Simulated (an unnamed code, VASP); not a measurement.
Rh in VASP and in the unnamed code

Contents of INCAR:

```
PREC = Accurate
ENCUT = 400
EDIFF = 1E-6
ISMEAR = 1
SIGMA = 0.1
LREAL = False
LASPH = True
NELM = 120
ALGO = Normal
ISIF = 2
LWAVE = False
LCHARG = False
LDIPOL = True
IDIPOL = 3
DIPOL = 0.5 0.5 0.500
GGA = PS
NBANDS = 94
GGA_COMPAT = False
NELMDL = -8
```

The input KPOINTS:

```
Automatic mesh
0
Gamma
  4 5 1
```

Contents of POSCAR:

```
Rh
1.0
    3.7795061340      0.0000000000      0.0000000000
    0.0000000000      2.6725144170      0.0000000000
    0.0000000000      0.0000000000     29.3625720830
Rh
11
Direct
    0.0000000000      0.0000000000      0.2724556955
    0.5000000000      0.5000000000      0.3179645564
    0.0000000000      0.0000000000      0.3634734173
    0.5000000000      0.5000000000      0.4089822782
    0.0000000000      0.0000000000      0.4544911391
    0.5000000000      0.5000000000      0.5000000000
    0.0000000000      0.0000000000      0.5455088609
    0.5000000000      0.5000000000      0.5910177218
    0.0000000000      0.0000000000      0.6365265827
    0.5000000000      0.5000000000      0.6820354436
    0.0000000000      0.0000000000      0.7275443045
```

Input for the unnamed code:

```yaml
crystal:
  lattice:
    - [3.779506134, 0.0, 0.0]
    - [0.0, 2.672514417, 0.0]
    - [0.0, 0.0, 29.362572083]
  atoms:
    - { symbol: Rh, position: [0.0, 0.0, 0.2724556955] }
    - { symbol: Rh, position: [0.5, 0.5, 0.3179645564] }
    - { symbol: Rh, position: [0.0, 0.0, 0.3634734173] }
    - { symbol: Rh, position: [0.5, 0.5, 0.4089822782] }
    - { symbol: Rh, position: [0.0, 0.0, 0.4544911391] }
    - { symbol: Rh, position: [0.5, 0.5, 0.5] }
    - { symbol: Rh, position: [0.0, 0.0, 0.5455088609] }
    - { symbol: Rh, position: [0.5, 0.5, 0.5910177218] }
    - { symbol: Rh, position: [0.0, 0.0, 0.6365265827] }
    - { symbol: Rh, position: [0.5, 0.5, 0.6820354436] }
    - { symbol: Rh, position: [0.0, 0.0, 0.7275443045] }
kpoints:
  mp_grid: { grid: [4, 5, 1] }
scf:
  occupations: { method: cold, width: 0.1 }
hamiltonian:
  xc: pbesol
  pseudopotentials: { kind: paw }
output:
  forces: true
  stress: false
  populations: false
efield:
  axis: 3
  dipole_correction: true
```

Alike in both runs: task single point; functional PBEsol; k mesh 4 × 5 × 1; no spin polarisation.

|  | VASP | unnamed code |
| --- | --- | --- |
| version | VASP 6.6.1 | unnamed code |
| potentials or method | VASP PAW PBE potentials, release 64 (Rh_pv) | plane-wave PAW, scalar-relativistic |
| plane-wave cutoff (eV) | 400 | 420 |
| occupations | methfessel-paxton of order 1, width 0.1 eV | cold, width 0.1 eV |
| valence electrons in the cell | 165 | 187 |

VASP gave:

| Item | Value |
| --- | --- |
| rms of the force components (eV/Å) | 0.323 |

Question: Which values does the unnamed code return?

Answer: rms of the force components (eV/Å): 0.324.

VASP's potentials were made for PBE, not for PBEsol. Atom by atom the forces differ by 0.005 eV/Å (rms over components). VASP's potentials hold 165 valence electrons a cell and the unnamed code's 187, so a difference there can come from the potentials and not from the codes.

The k mesh is coarse, so the values compare programs but aren't converged.

Run times:

|  | VASP | unnamed code |
| --- | --- | --- |
| wall time | not given | 7.5 s |
| run on | 1 core | 4 threads |
| processor | virtual AMD Turin | Intel Xeon at 2.7 GHz |
| launch command | `mpirun -np 1 vasp_std > vasp.out` | `dft run input.yaml --threads 4 --pin off --max-ram 10240MiB --backend cpu --events-out ev --progress --plain --runs-dir out` |

Each run was timed once on a shared host, so it is rough. A run may also have computed things that aren't shown. The unnamed code was a development build.
